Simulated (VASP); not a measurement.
# HfS2 in VASP: further runs

Runs on HfS2. Level: PBEsol. Tasks: single point, relaxation of the atoms.

Everything below comes from runs of VASP 6.6.1. Logs are shortened: lines on timing, memory, paths and dates and some standing lists are left out, and cuts for length are marked.

## Step 1: The cell of the first run

The cell holds a slab with vacuum, 3 atoms: a = 3.453 Å, b = 3.453 Å, c = 18.000 Å, α = 90.00°, β = 90.00°, γ = 120.00°.

## Step 2: Single point, PBEsol

INCAR reads:

```
SYSTEM = HfS2
PREC = Accurate
ENCUT = 400
EDIFF = 1E-6
ISMEAR = -1
SIGMA = 0.05
LREAL = .False.
LASPH = .True.
NELM = 120
ALGO = Normal
ISIF = 2
LWAVE = .False.
LCHARG = .False.
GGA = PS
NBANDS = 18
GGA_COMPAT = .False.
NELMDL = -8
```

KPOINTS reads:

```
regular mesh
0
Gamma
  9 9 1
  0 0 0
```

POSCAR reads:

```
HfS2
1.0
    3.4532659526      0.0000000000      0.0000000000
   -1.7266329763      2.9906160410      0.0000000000
    0.0000000000      0.0000000000     18.0000000000
Hf S
1 2
Direct
    0.0000000000      0.0000000000      0.5000000000
    0.3333330000      0.6666670000      0.5838500000
    0.6666670000      0.3333330000      0.4161500000
```

Potentials or basis: VASP PAW PBE potentials, release 64 (Hf_pv, S).

Command:

```
$ cat potpaw_PBE.64/Hf_pv/POTCAR potpaw_PBE.64/S/POTCAR > POTCAR
$ mpirun -np 1 vasp_std > vasp.out
```

OUTCAR:

```text
SYSTEM = HfS2
   PREC = Accurate
   ENCUT = 400
   EDIFF = 1E-6
   ISMEAR = -1
   LREAL = .False.
   LASPH = .True.
   NELM = 120
   ISIF = 2
   GGA = PS
   NELMDL = -8

 ion  position               nearest neighbor table
   1  0.000  0.000  0.500-   2 2.50   3 2.50   3 2.50   2 2.50   3 2.50   2 2.50
   2  0.333  0.667  0.584-   1 2.50   1 2.50   1 2.50
   3  0.667  0.333  0.416-   1 2.50   1 2.50   1 2.50

  LATTYP: Found a hexagonal cell.
 ALAT       =     3.4532659526
 C/A-ratio  =     5.2124569167

  Lattice vectors:

 A1 = (   3.4532659526,   0.0000000000,   0.0000000000)
 A2 = (  -1.7266329763,   2.9906160410,   0.0000000000)
 A3 = (   0.0000000000,   0.0000000000,  18.0000000000)

Analysis of symmetry for initial positions (statically):
=====================================================================
 Subroutine PRICEL returns:
 Original cell was already a primitive cell.

 Routine SETGRP: Setting up the symmetry group for a
 hexagonal supercell.

 Subroutine GETGRP returns: Found 12 space group operations
 (whereof 12 operations were pure point group operations)
 out of a pool of 24 trial point group operations.

The static configuration has the point symmetry D_3d.

Analysis of symmetry for dynamics (positions and initial velocities):
=====================================================================
 Subroutine PRICEL returns:
 Original cell was already a primitive cell.

 Routine SETGRP: Setting up the symmetry group for a
 hexagonal supercell.

 Subroutine GETGRP returns: Found 12 space group operations
 (whereof 12 operations were pure point group operations)
 out of a pool of 24 trial point group operations.

The dynamic configuration has the point symmetry D_3d.

 Subroutine INISYM returns: Found 12 space group operations
 (whereof 12 operations are pure point group operations),
 and found     1 'primitive' translations

----------------------------------------------------------------------------------------

                                     Primitive cell

  volume of cell :     185.8931

  direct lattice vectors                    reciprocal lattice vectors
     3.453265953  0.000000000  0.000000000     0.289580940  0.167189634  0.000000000
    -1.726632976  2.990616041  0.000000000     0.000000000  0.334379267  0.000000000
     0.000000000  0.000000000 18.000000000     0.000000000  0.000000000  0.055555556

  length of vectors
     3.453265953  3.453265953 18.000000000     0.334379267  0.334379267  0.055555556

  position of ions in fractional coordinates (direct lattice)
     0.000000000  0.000000000  0.500000000
     0.333333000  0.666667000  0.583850000
     0.666667000  0.333333000  0.416150000

  ion indices of the primitive-cell ions
   primitive index   ion index
                 1           1
                 2           2
                 3           3

----------------------------------------------------------------------------------------

 KPOINTS: regular mesh

Automatic generation of k-mesh.
 Grid dimensions read from file:
 generate k-points for:    9    9    1

 Generating k-lattice:

  Cartesian coordinates                     Fractional coordinates (reciprocal lattice)
     0.032175660  0.018576626  0.000000000     0.111111111 -0.000000000  0.000000000
     0.000000000  0.037153252  0.000000000     0.000000000  0.111111111  0.000000000
     0.000000000  0.000000000  0.055555556     0.000000000  0.000000000  1.000000000

  Length of vectors
     0.037153252  0.037153252  0.055555556

  Shift w.r.t. Gamma in fractional coordinates (k-lattice)
     0.000000000  0.000000000  0.000000000

 Subroutine IBZKPT returns following result:
 ===========================================

 Found     12 irreducible k-points:

 Following reciprocal coordinates:
            Coordinates               Weight
  0.000000  0.000000  0.000000      1.000000
  0.111111 -0.000000  0.000000      6.000000
  0.222222  0.000000  0.000000      6.000000
  0.333333  0.000000  0.000000      6.000000
  0.444444  0.000000  0.000000      6.000000
  0.111111  0.111111  0.000000      6.000000
  0.222222  0.111111  0.000000     12.000000
  0.333333  0.111111  0.000000     12.000000
  0.444444  0.111111  0.000000      6.000000
  0.222222  0.222222  0.000000      6.000000
  0.333333  0.222222  0.000000     12.000000
  0.333333  0.333333  0.000000      2.000000
   k-points           NKPTS =     12   k-points in BZ     NKDIM =     12   number of bands    NBANDS=     18
   number of dos      NEDOS =    301   number of ions     NIONS =      3
   total plane-waves  NPLWV =  69120
   dimension x,y,z NGX =    24 NGY =   24 NGZ =  120
   dimension x,y,z NGXF=    48 NGYF=   48 NGZF=  240
   ions per type =               1   2
   NGX,Y,Z   is equivalent  to a cutoff of  11.55, 11.55, 11.08 a.u.
   NGXF,Y,Z  is equivalent  to a cutoff of  23.11, 23.11, 22.17 a.u.
 SYSTEM =  HfS2
   PREC   = accura    normal or accurate (medium, high low for compatibility)
   ISTART =      0    job   : 0-new  1-cont  2-samecut
   ICHARG =      2    charge: 1-file 2-atom 10-const
   ISPIN  =      1    spin polarized calculation?
   LNONCOLLINEAR =      F non collinear calculations
   LSORBIT =      F    spin-orbit coupling
   LASPH  =      T    aspherical Exc in radial PAW
   ENCUT  =  400.0 eV  29.40 Ry    5.42 a.u.   5.63  5.63 29.35*2*pi/ulx,y,z
   NELM   =    120;   NELMIN=  2; NELMDL= -8     # of ELM steps
   EDIFF  = 0.1E-05   stopping-criterion for ELM
   LREAL  =      F    real-space projection
   EDIFFG = 0.1E-04   stopping-criterion for IOM
   NSW    =      0    number of steps for IOM
   IBRION =     -1    ionic relax: 0-MD 1-quasi-New 2-CG
   NFREE  =      0    steps in history (QN), initial steepest desc. (CG)
   ISIF   =      2    stress and relaxation
   ISYM   =      2    0-nonsym 1-usesym 2-fastsym
   POTIM  = 0.5000    time-step for ionic-motion
   TEBEG  =    0.0;   TEEND  =   0.0 temperature during run
   PSTRESS=    0.0 pullay stress
   NELECT =      22.0000    total number of electrons
   NUPDOWN=      -1.0000    fix difference up-down
   EMIN   =  10.00;   EMAX   =-10.00  energy-range for DOS
   EFERMI =   0.00;   METHOD = LEGACY
   ISMEAR =    -1;   SIGMA  =   0.05  broadening in eV -4-tet -1-fermi 0-gaus
   EFERMI_NEDOS =   21; number of points for ismear=-14 and -15
   IALGO  =     38    algorithm
   IMIX   =      4    mixing-type and parameters
     AMIX     =   0.40;   BMIX     =  1.00
     AMIX_MAG =   1.60;   BMIX_MAG =  1.00
  volume/ion in A,a.u.               =      61.96       418.16
  Fermi-wavevector in a.u.,A,eV,Ry     =   0.803763  1.518892  8.789839  0.646035
  Thomas-Fermi vector in A             =   1.911692
   LORBIT       =      0    0 simple, 1 ext, 2 COOP (PROOUT), +10 PAW based schemes
   GGA     = PS    functional components
   LHFCALC =     F    Hartree Fock is set to
   AEXX    =    0.0000 exact exchange contribution
   IVDW    =     0    specifies the selected vdW correction
   LEPSILON=     F    determine dielectric tensor
   LRPA    =     F    only Hartree local field effects (RPA)
 non-spin polarized calculation
  energy-cutoff  :      400.00
  volume of cell :      185.89
 maximum number of plane-waves:      3411
 NGX is ok and might be reduce to    24
   NGX = 11   NGY = 11   NGZ = 59

 number of electron      21.9999998 magnetization

 Free energy of the ion-electron system (eV)
  ---------------------------------------------------
  ext. energy  EPLUGINS =         0.00000000
  ---------------------------------------------------
  free energy    TOTEN  =       -23.91459279 eV

  energy without entropy =      -23.91439012  energy(sigma->0) =      -23.91449145

 E-fermi :  -2.3296     XC(G=0):  -3.8762

 val. band max:       -2.5838823020   @ k =   0.0000   0.0000   0.0000
 cond. band min:      -2.0197218282   @ k =   0.4444   0.0000   0.0000
 fundamental gap:      0.5641604739
 Fermi energy:        -2.3295918897

 k-point     1 :       0.0000    0.0000    0.0000
  band No.  band energies     occupation
      1     -33.1846      2.00000
      2     -33.0243      2.00000
      3     -33.0243      2.00000
      4     -16.0642      2.00000
      5     -14.6033      2.00000
      6      -7.5013      2.00000
[... 10 lines left out ...]
     17       2.9456      0.00000
     18       3.0853      0.00000

 k-point     2 :       0.1111   -0.0000    0.0000
  band No.  band energies     occupation
      1     -33.1767      2.00000
      2     -33.0639      2.00000
      3     -33.0331      2.00000
      4     -15.8920      2.00000
      5     -14.5964      2.00000
      6      -7.3013      2.00000
[... 10 lines left out ...]
     17       3.0428      0.00000
     18       3.4134      0.00000

 k-point     3 :       0.2222    0.0000    0.0000
  band No.  band energies     occupation
      1     -33.1646      2.00000
      2     -33.1542      2.00000
      3     -33.0552      2.00000
      4     -15.4352      2.00000
      5     -14.5714      2.00000
      6      -6.8318      2.00000
[... 10 lines left out ...]
     17       3.7932      0.00000
     18       4.1499      0.00000

 k-point     4 :       0.3333    0.0000    0.0000
  band No.  band energies     occupation
      1     -33.2724      2.00000
      2     -33.1327      2.00000
      3     -33.0802      2.00000
      4     -14.9295      2.00000
      5     -14.4549      2.00000
      6      -7.1557      2.00000
[... 123 lines left out ...]
      4     -14.5928      2.00000
      5     -14.4978      2.00000
      6      -6.9474      2.00000
[... 10 lines left out ...]
     17       5.0509      0.00000
     18       5.4458      0.00000

 k-point    11 :       0.3333    0.2222    0.0000
  band No.  band energies     occupation
      1     -33.3008      2.00000
      2     -33.1783      2.00000
      3     -33.1110      2.00000
      4     -14.4833      2.00000
      5     -14.2346      2.00000
      6      -7.3431      2.00000
[... 10 lines left out ...]
     17       5.1279      0.00000
     18       5.4815      0.00000

 k-point    12 :       0.3333    0.3333    0.0000
  band No.  band energies     occupation
      1     -33.2514      2.00000
      2     -33.2514      2.00000
      3     -33.1072      2.00000
      4     -14.2959      2.00000
      5     -14.2959      2.00000
      6      -6.8125      2.00000
[... 10 lines left out ...]
     17       5.1219      0.00000
     18       6.5222      0.00000

------------------------ aborting loop because EDIFF is reached ----------------------------------------

  FORCE on cell =-STRESS in cart. coord.  units (eV):
  Direction    XX          YY          ZZ          XY          YZ          ZX
  --------------------------------------------------------------------------------------
  -------------------------------------------------------------------------------------
  Total        2.8638182      2.8638182     -0.1617928     -0.0000000      0.0000000      0.0000000
  in kB       24.6827102     24.6827102     -1.3944614     -0.0000000      0.0000000      0.0000000
  external PRESSURE =      15.9903197 kB  Pullay stress =       0.0000000 kB

 VOLUME and BASIS-vectors are now :
 -----------------------------------------------------------------------------
  energy-cutoff  :      400.00
  volume of cell :      185.89
      direct lattice vectors                 reciprocal lattice vectors
     3.453265953  0.000000000  0.000000000     0.289580940  0.167189634  0.000000000
    -1.726632976  2.990616041  0.000000000     0.000000000  0.334379267  0.000000000
     0.000000000  0.000000000 18.000000000     0.000000000  0.000000000  0.055555556

 POSITION                                       TOTAL-FORCE (eV/Angst)
 -----------------------------------------------------------------------------------
      0.00000      0.00000      9.00000        -0.000000      0.000000      0.000000
     -0.00000      1.99375     10.50930         0.000000     -0.000000     -0.045020
      1.72663      0.99687      7.49070        -0.000000      0.000000      0.045020
 -----------------------------------------------------------------------------------
    total drift:                               -0.000000     -0.000000      0.000000

  FREE ENERGIE OF THE ION-ELECTRON SYSTEM (eV)
  ---------------------------------------------------
  free  energy   TOTEN  =       -23.9145927877 eV

  energy  without entropy=      -23.9143901202  energy(sigma->0) =      -23.91449145
```

Run time: 73 s. Hardware: 1 thread of AMD EPYC 7R43 (Zen 3), shared host; peak memory 0.19 GiB.

Results:

```yaml
Free_energy: -23.9146 eV
Largest_force: 0.045 eV/Å
Band_gap_on_the_k_mesh: 0.56 eV, indirect (least direct gap 1.66 eV)
```

Forces on the atoms (eV/Å):
```
Hf   0.000  0.000  0.000
S    0.000  0.000 -0.045
S    0.000  0.000  0.045
```

Caveat: the PAW data sets were made with another functional, which shifts forces and pressure a little; spin-orbit coupling is left out, which moves the levels of the heavy elements.

[end of part 1 of 2]
